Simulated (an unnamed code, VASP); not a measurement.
## As in VASP and in the unnamed code

```xyz
4
Lattice="4.6872 0.0000 0.0000 0.0000 3.5431 0.0000 0.0000 0.0000 28.2704" Properties=species:S:1:pos:R:3 pbc="T T T"
As    0.3309    0.0000   10.6877
As    2.0126    1.7715   10.6877
As    2.6745    1.7715    8.3123
As    4.3562    0.0000    8.3123
```

Change from the starting cell: hydrostatic strain -2.5%.

Alike in both runs: task single point; functional PBE; k mesh 6 × 8 × 1; occupations fermi-dirac, width 0.02 eV; no spin polarisation.

|  | VASP | unnamed code |
| --- | --- | --- |
| version | VASP 6.6.1 | unnamed code |
| potentials or method | VASP PAW PBE potentials, release 64 (As) | plane waves, PAW |
| plane-wave cutoff (eV) | 520 | 420 |
| valence electrons in the cell | 20 | 60 |

The unnamed code gave:

- rms of the force components (eV/Å): 0.220

**Question.** What did VASP give for the same quantities?

**Answer.** rms of the force components (eV/Å): 0.261.

Atom by atom the forces differ by 0.042 eV/Å (rms over components). With one functional, cell and mesh, what is left measures potentials, basis and numerics. VASP's potentials hold 20 valence electrons a cell and the unnamed code's 60, so a difference there can come from the potentials and not from the codes.

Time and hardware:

- unnamed code: 6.9 s of wall time on 4 threads of an Intel Xeon Platinum 8375C (Ice Lake), started by `dft run input.yaml --threads 4 --pin off --max-ram 5529MiB --backend cpu --events-out ev --progress --plain --runs-dir out`.

Each run was timed once on a shared host, so it is rough. A time includes anything else that the run computed. The unnamed code was a development build.
